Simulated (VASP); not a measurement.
# Sn2Pt (P1) in VASP: single point with LDA

Aim: the single point of Sn2Pt with LDA.

All numbers are computed with VASP 6.6.1; they aren't measurements. Logs are shortened: lines on timing, memory, paths and dates and some standing lists are left out, and cuts for length are marked.

## (1) The cell of the first run

The typed cell holds 6 atoms: a = 9.086 Å, b = 4.543 Å, c = 4.543 Å, α = 60.00°, β = 60.00°, γ = 60.00°.

## (2) Single point, LDA

File INCAR:

```
SYSTEM = Sn2Pt
ALGO = Normal
EDIFF = 1E-6
ENCUT = 400
GGA = CA
GGA_COMPAT = .FALSE.
ISIF = 2
ISMEAR = 1
LASPH = .TRUE.
LCHARG = .TRUE.
LELF = .TRUE.
LREAL = .FALSE.
LVHAR = .TRUE.
LWAVE = .FALSE.
NBANDS = 47
NELM = 120
PREC = Accurate
SIGMA = 0.05
```

File KPOINTS:

```
k-points
0
G
  2 2 2
  0 0 0
```

File POSCAR:

```
Sn2Pt
1.0
    0.0000000000      6.4250000000      6.4250000000
    3.2125000000      0.0000000000      3.2125000000
    3.2125000000      3.2125000000      0.0000000000
Sn Pt
4 2
Direct
    0.1381263035      0.2508384436      0.2273312062
    0.3775478599      0.7467327626      0.7555505058
    0.6257847471      0.2399807004      0.2536093385
    0.8685186770      0.7641931518      0.7483444358
   -0.0128368872      0.0198088716      0.0082499611
    0.5067654475     -0.0208706615      0.0009777432
```

Potentials or basis: VASP PAW LDA potentials, release 64 (Sn_d, Pt).

Started as:

```console
$ cat potpaw_LDA.64/Sn_d/POTCAR potpaw_LDA.64/Pt/POTCAR > POTCAR
$ mpirun -np 1 vasp_std > vasp.out
```

OUTCAR:

```text
SYSTEM = Sn2Pt
   EDIFF = 1E-6
   ENCUT = 400
   GGA = CA
   ISIF = 2
   ISMEAR = 1
   LASPH = .TRUE.
   LREAL = .FALSE.
   NELM = 120
   PREC = Accurate

 ion  position               nearest neighbor table
   1  0.138  0.251  0.227-   6 2.74   5 2.80   5 2.86   5 2.90   2 3.13   2 3.14   2 3.24   4 3.27
                             4 3.30   4 3.32
   2  0.378  0.747  0.756-   6 2.73   6 2.80   6 2.85   5 2.90   1 3.13   1 3.14   3 3.18   3 3.20
                             1 3.24   3 3.24
   3  0.626  0.240  0.254-   5 2.68   6 2.74   6 2.77   6 2.79   4 3.15   4 3.15   2 3.18   2 3.20
                             2 3.24   4 3.24
   4  0.869  0.764  0.748-   6 2.69   5 2.75   5 2.76   5 2.79   3 3.15   3 3.15   3 3.24   1 3.27
                             1 3.30   1 3.32
   5  0.987  0.020  0.008-   3 2.68   4 2.75   4 2.76   4 2.79   1 2.80   1 2.86   2 2.90   1 2.90

   6  0.507  0.979  0.001-   4 2.69   2 2.73   1 2.74   3 2.74   3 2.77   3 2.79   2 2.80   2 2.85

  LATTYP: Found a trigonal (rhomboedric) cell.
 ALAT       =     7.8689857987
 COS(alpha) =     0.8333333333

  Lattice vectors:

 A1 = (   3.2125000000,  -3.2125000000,  -6.4250000000)
 A2 = (   6.4250000000,  -3.2125000000,  -3.2125000000)
 A3 = (   3.2125000000,  -6.4250000000,  -3.2125000000)

Analysis of symmetry for initial positions (statically):
=====================================================================
 Subroutine PRICEL returns:
 Original cell was already a primitive cell.

 Routine SETGRP: Setting up the symmetry group for a
 trigonal (rhombohedral) supercell.

 Subroutine GETGRP returns: Found  1 space group operations
 (whereof  1 operations were pure point group operations)
 out of a pool of 12 trial point group operations.

The static configuration has the point symmetry C_1 .

Analysis of symmetry for dynamics (positions and initial velocities):
=====================================================================
 Subroutine PRICEL returns:
 Original cell was already a primitive cell.

 Routine SETGRP: Setting up the symmetry group for a
 trigonal (rhombohedral) supercell.

 Subroutine GETGRP returns: Found  1 space group operations
 (whereof  1 operations were pure point group operations)
 out of a pool of 12 trial point group operations.

The dynamic configuration has the point symmetry C_1 .

 Subroutine INISYM returns: Found  1 space group operations
 (whereof  1 operations are pure point group operations),
 and found     1 'primitive' translations

----------------------------------------------------------------------------------------

                                     Primitive cell

  volume of cell :     132.6140

  direct lattice vectors                    reciprocal lattice vectors
     0.000000000  6.425000000  6.425000000    -0.077821012  0.077821012  0.077821012
     3.212500000  0.000000000  3.212500000     0.155642023 -0.155642023  0.155642023
     3.212500000  3.212500000  0.000000000     0.155642023  0.155642023 -0.155642023

  length of vectors
     9.086322138  4.543161069  4.543161069     0.134789946  0.269579892  0.269579892

  position of ions in fractional coordinates (direct lattice)
     0.138126304  0.250838444  0.227331206
     0.377547860  0.746732763  0.755550506
     0.625784747  0.239980700  0.253609338
     0.868518677  0.764193152  0.748344436
     0.987163113  0.019808872  0.008249961
     0.506765448  0.979129339  0.000977743

  ion indices of the primitive-cell ions
   primitive index   ion index
                 1           1
                 2           2
                 3           3
                 4           4
                 5           5
                 6           6

----------------------------------------------------------------------------------------

 KPOINTS: k-points

Automatic generation of k-mesh.
 Grid dimensions read from file:
 generate k-points for:    2    2    2

 Generating k-lattice:

  Cartesian coordinates                     Fractional coordinates (reciprocal lattice)
    -0.038910506  0.038910506  0.038910506     0.500000000  0.000000000  0.000000000
     0.077821012 -0.077821012  0.077821012     0.000000000  0.500000000  0.000000000
     0.077821012  0.077821012 -0.077821012     0.000000000  0.000000000  0.500000000

  Length of vectors
     0.067394973  0.134789946  0.134789946

  Shift w.r.t. Gamma in fractional coordinates (k-lattice)
     0.000000000  0.000000000  0.000000000

 Subroutine IBZKPT returns following result:
 ===========================================

 Found      8 irreducible k-points:

 Following reciprocal coordinates:
            Coordinates               Weight
  0.000000  0.000000  0.000000      1.000000
  0.500000  0.000000  0.000000      1.000000
  0.000000  0.500000  0.000000      1.000000
  0.000000  0.000000  0.500000      1.000000
  0.000000  0.500000  0.500000      1.000000
  0.500000  0.500000  0.000000      1.000000
  0.500000  0.000000  0.500000      1.000000
  0.500000  0.500000  0.500000      1.000000
   k-points           NKPTS =      8   k-points in BZ     NKDIM =      8   number of bands    NBANDS=     47
   number of dos      NEDOS =    301   number of ions     NIONS =      6
   total plane-waves  NPLWV =  54000
   dimension x,y,z NGX =    60 NGY =   30 NGZ =   30
   dimension x,y,z NGXF=   120 NGYF=   60 NGZF=   60
   ions per type =               4   2
   NGX,Y,Z   is equivalent  to a cutoff of  10.98, 10.98, 10.98 a.u.
   NGXF,Y,Z  is equivalent  to a cutoff of  21.96, 21.96, 21.96 a.u.
 SYSTEM =  Sn2Pt
   PREC   = accura    normal or accurate (medium, high low for compatibility)
   ISTART =      0    job   : 0-new  1-cont  2-samecut
   ICHARG =      2    charge: 1-file 2-atom 10-const
   ISPIN  =      1    spin polarized calculation?
   LNONCOLLINEAR =      F non collinear calculations
   LSORBIT =      F    spin-orbit coupling
   LASPH  =      T    aspherical Exc in radial PAW
   ENCUT  =  400.0 eV  29.40 Ry    5.42 a.u.  14.82  7.41  7.41*2*pi/ulx,y,z
   NELM   =    120;   NELMIN=  2; NELMDL= -5     # of ELM steps
   EDIFF  = 0.1E-05   stopping-criterion for ELM
   LREAL  =      F    real-space projection
   EDIFFG = 0.1E-04   stopping-criterion for IOM
   NSW    =      0    number of steps for IOM
   IBRION =     -1    ionic relax: 0-MD 1-quasi-New 2-CG
   NFREE  =      0    steps in history (QN), initial steepest desc. (CG)
   ISIF   =      2    stress and relaxation
   ISYM   =      2    0-nonsym 1-usesym 2-fastsym
   POTIM  = 0.5000    time-step for ionic-motion
   TEBEG  =    0.0;   TEEND  =   0.0 temperature during run
   PSTRESS=    0.0 pullay stress
   NELECT =      76.0000    total number of electrons
   NUPDOWN=      -1.0000    fix difference up-down
   EMIN   =  10.00;   EMAX   =-10.00  energy-range for DOS
   EFERMI =   0.00;   METHOD = LEGACY
   ISMEAR =     1;   SIGMA  =   0.05  broadening in eV -4-tet -1-fermi 0-gaus
   EFERMI_NEDOS =   21; number of points for ismear=-14 and -15
   IALGO  =     38    algorithm
   IMIX   =      4    mixing-type and parameters
     AMIX     =   0.40;   BMIX     =  1.00
     AMIX_MAG =   1.60;   BMIX_MAG =  1.00
  volume/ion in A,a.u.               =      22.10       149.15
  Fermi-wavevector in a.u.,A,eV,Ry     =   1.359825  2.569696 25.158845  1.849123
  Thomas-Fermi vector in A             =   2.486539
   LORBIT       =      0    0 simple, 1 ext, 2 COOP (PROOUT), +10 PAW based schemes
   GGA     = CA    functional components
   LHFCALC =     F    Hartree Fock is set to
   AEXX    =    0.0000 exact exchange contribution
   IVDW    =     0    specifies the selected vdW correction
   LEPSILON=     F    determine dielectric tensor
   LRPA    =     F    only Hartree local field effects (RPA)
 non-spin polarized calculation
 Methfessel and Paxton  Order N= 1 SIGMA  =   0.05
  energy-cutoff  :      400.00
  volume of cell :      132.61
 maximum number of plane-waves:      2437
 NGX is ok and might be reduce to    60
   NGX = 29   NGY = 15   NGZ = 15

 number of electron      75.9999998 magnetization

 Free energy of the ion-electron system (eV)
  ---------------------------------------------------
  ext. energy  EPLUGINS =         0.00000000
  ---------------------------------------------------
  free energy    TOTEN  =       -34.80656102 eV

  energy without entropy =      -34.80464948  energy(sigma->0) =      -34.80592384

 E-fermi :   9.3614     XC(G=0): -11.3629

 val. band max:        9.3419744776   @ k =   0.5000   0.0000   0.5000
 cond. band min:       9.3835997201   @ k =   0.5000   0.5000   0.0000
 fundamental gap:      0.0416252425
 Fermi energy:         9.3613967674

 k-point     1 :       0.0000    0.0000    0.0000
  band No.  band energies     occupation
      1     -12.3951      2.00000
      2     -12.3878      2.00000
      3     -12.3179      2.00000
      4     -12.3125      2.00000
      5     -12.3053      2.00000
      6     -12.2034      2.00000
[... 39 lines left out ...]
     46      12.3653      0.00000
     47      13.2701      0.00000

 k-point     2 :       0.5000    0.0000    0.0000
  band No.  band energies     occupation
      1     -12.3788      2.00000
      2     -12.3683      2.00000
      3     -12.3154      2.00000
      4     -12.3102      2.00000
      5     -12.3078      2.00000
      6     -12.2699      2.00000
[... 39 lines left out ...]
     46      12.5719      0.00000
     47      13.8334      0.00000

 k-point     3 :       0.0000    0.5000    0.0000
  band No.  band energies     occupation
      1     -12.3788      2.00000
      2     -12.3392      2.00000
      3     -12.2901      2.00000
      4     -12.2824      2.00000
      5     -12.2767      2.00000
      6     -12.2023      2.00000
[... 39 lines left out ...]
     46      16.4756      0.00000
     47      16.8621      0.00000

 k-point     4 :       0.0000    0.0000    0.5000
  band No.  band energies     occupation
      1     -12.3712      2.00000
      2     -12.3360      2.00000
      3     -12.2991      2.00000
      4     -12.2863      2.00000
      5     -12.2761      2.00000
      6     -12.2024      2.00000
[... 39 lines left out ...]
     46      16.4990      0.00000
     47      16.8864      0.00000

 k-point     5 :       0.0000    0.5000    0.5000
  band No.  band energies     occupation
      1     -12.3745      2.00000
      2     -12.3369      2.00000
      3     -12.2957      2.00000
      4     -12.2845      2.00000
      5     -12.2755      2.00000
      6     -12.2027      2.00000
[... 39 lines left out ...]
     46      16.5469      0.00000
     47      16.8984      0.00000

 k-point     6 :       0.5000    0.5000    0.0000
  band No.  band energies     occupation
      1     -12.3673      2.00000
      2     -12.3329      2.00000
      3     -12.2874      2.00000
      4     -12.2822      2.00000
      5     -12.2765      2.00000
      6     -12.2515      2.00000
[... 39 lines left out ...]
     46      14.1311      0.00000
     47      14.7961      0.00000

 k-point     7 :       0.5000    0.0000    0.5000
  band No.  band energies     occupation
      1     -12.3566      2.00000
      2     -12.3296      2.00000
      3     -12.2963      2.00000
      4     -12.2866      2.00000
      5     -12.2759      2.00000
      6     -12.2603      2.00000
[... 39 lines left out ...]
     46      14.1415      0.00000
     47      14.6001      0.00000

 k-point     8 :       0.5000    0.5000    0.5000
  band No.  band energies     occupation
      1     -12.3618      2.00000
      2     -12.3304      2.00000
      3     -12.2928      2.00000
      4     -12.2849      2.00000
      5     -12.2745      2.00000
      6     -12.2527      2.00000
[... 39 lines left out ...]
     46      14.0470      0.00000
     47      14.5986      0.00000

------------------------ aborting loop because EDIFF is reached ----------------------------------------

  FORCE on cell =-STRESS in cart. coord.  units (eV):
  Direction    XX          YY          ZZ          XY          YZ          ZX
  --------------------------------------------------------------------------------------
  -------------------------------------------------------------------------------------
  Total        0.1039627     -0.3822796      0.4160621     -0.3197295      1.1117396      0.3260561
  in kB        1.2560257     -4.6185140      5.0266582     -3.8628144     13.4314922      3.9392493
  external PRESSURE =       0.5547233 kB  Pullay stress =       0.0000000 kB

 VOLUME and BASIS-vectors are now :
 -----------------------------------------------------------------------------
  energy-cutoff  :      400.00
  volume of cell :      132.61
      direct lattice vectors                 reciprocal lattice vectors
     0.000000000  6.425000000  6.425000000    -0.077821012  0.077821012  0.077821012
     3.212500000  0.000000000  3.212500000     0.155642023 -0.155642023  0.155642023
     3.212500000  3.212500000  0.000000000     0.155642023  0.155642023 -0.155642023

 POSITION                                       TOTAL-FORCE (eV/Angst)
 -----------------------------------------------------------------------------------
      1.53612      1.61776      1.69328         0.620156     -0.291498     -0.406031
      4.82608      4.85295      4.82462        -0.029549     -0.328367     -0.474953
      1.58566      4.83539      4.79161         0.124751     -0.125541     -0.002416
      4.85903      7.98429      8.03520        -0.387106      0.519051      0.287404
      0.09014      6.36903      6.40616        -0.523635      0.112044      0.321400
      3.14859      3.25911      6.40142         0.195383      0.114311      0.274596
 -----------------------------------------------------------------------------------
    total drift:                                0.000074     -0.000147      0.000109

  FREE ENERGIE OF THE ION-ELECTRON SYSTEM (eV)
  ---------------------------------------------------
  free  energy   TOTEN  =       -34.8065610195 eV

  energy  without entropy=      -34.8046494816  energy(sigma->0) =      -34.80592384
```

It took 27 s on 1 thread of AMD EPYC 9R45 (Zen 5), shared host; peak memory 0.15 GiB.

What came out:

```yaml
Free_energy: -34.8066 eV
Pressure: 0.1 GPa
Largest_force: 0.797 eV/Å
Band_gap_on_the_k_mesh: zero (bands 38 and 39 overlap by 1.32 eV)
```

Forces on the atoms (eV/Å):
```
Sn   0.620 -0.291 -0.406
Sn  -0.030 -0.328 -0.475
Sn   0.125 -0.126 -0.002
Sn  -0.387  0.519  0.287
Pt  -0.524  0.112  0.321
Pt   0.195  0.114  0.275
```

Levels at points of the mesh, in eV from the Fermi level:
```
           k point  band 35  band 36  band 37  band 38  band 39  band 40  band 41  band 42
(0.00, 0.00, 0.00)    -0.79    -0.62     0.83     0.86     2.25     2.31     2.37     2.52
(0.50, 0.00, 0.00)    -0.70    -0.47     0.32     0.45     0.55     0.65     2.12     2.38
(0.00, 0.50, 0.00)    -3.36    -3.22    -0.86    -0.62    -0.41     0.69     0.88     2.02
(0.00, 0.00, 0.50)    -3.36    -3.29    -0.78    -0.69    -0.40     0.72     0.87     2.03
(0.00, 0.50, 0.50)    -3.35    -3.30    -0.81    -0.73    -0.46     0.83     0.85     2.04
(0.50, 0.50, 0.00)    -2.66    -2.49    -2.04    -1.69     0.02     0.34     3.43     3.73
(0.50, 0.00, 0.50)    -2.60    -2.55    -2.04    -1.71    -0.02     0.44     3.53     3.82
(0.50, 0.50, 0.50)    -2.66    -2.50    -2.04    -1.71     0.04     0.46     3.58     3.83
```

Caveat: the k points lie up to 0.81 Å⁻¹ apart, too coarse for converged energies and pressures of a metal; spin-orbit coupling is left out, which moves the levels of the heavy elements.
